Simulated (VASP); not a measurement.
W:

```
W
1.0
    -1.58234    1.58234    1.58234
     1.58234   -1.58234    1.58234
     1.58234    1.58234   -1.58234
W
1
Cartesian
  0.0000 0.0000 0.0000
```

* Program: VASP 6.6.1
* Task: relaxation of cell and atoms
* Functional: B3LYP
* Potentials or basis: VASP PAW PBE potentials, release 64 (W_sv)
* Cutoff: 600 eV
* k mesh: 6 × 6 × 6
* Occupations: fermi-dirac, width 0.05 eV
* Spin: no spin polarisation

At the start: pressure 7.5 GPa; volume 15.85 Å³/atom.

Q: How do energy, volume and symmetry change on relaxing?

A: Over 4 steps the energy falls by 8.5 meV/atom and the volume is 16.22 Å³/atom (+2.3 %); space group Im-3m (No. 229, to 0.1 Å) before and after.

The path:
```
step  energy change (eV)  largest force (eV/Å)  pressure (GPa)  volume (Å³)
   1              0.0000                0.0000            7.51        15.85
   2              0.0908                0.0000          -21.21        17.61
   3             -0.0085                0.0000           -0.27        16.23
   4             -0.0085                0.0000           -0.01        16.22
```

Final structure:
```yaml
crystal:
  lattice:
    - [-1.59461, 1.59461, 1.59461]
    - [1.59461, -1.59461, 1.59461]
    - [1.59461, 1.59461, -1.59461]
  atoms:
    - { symbol: W, position: [0.00000, 0.00000, 0.00000] }
```

Caveat: the k points lie up to 0.46 Å⁻¹ apart in the final cell, too coarse for converged energies and pressures of a metal; the PAW data sets were made with another functional, which shifts forces and pressure a little.

Timing: the B3LYP cell relaxation behind this took 95 min of wall time on one MPI rank of Intel Xeon Platinum 8259CL (Skylake/Cascade Lake). The command was `mpirun -np 1 vasp_std > vasp.out`. The host was shared with other jobs.
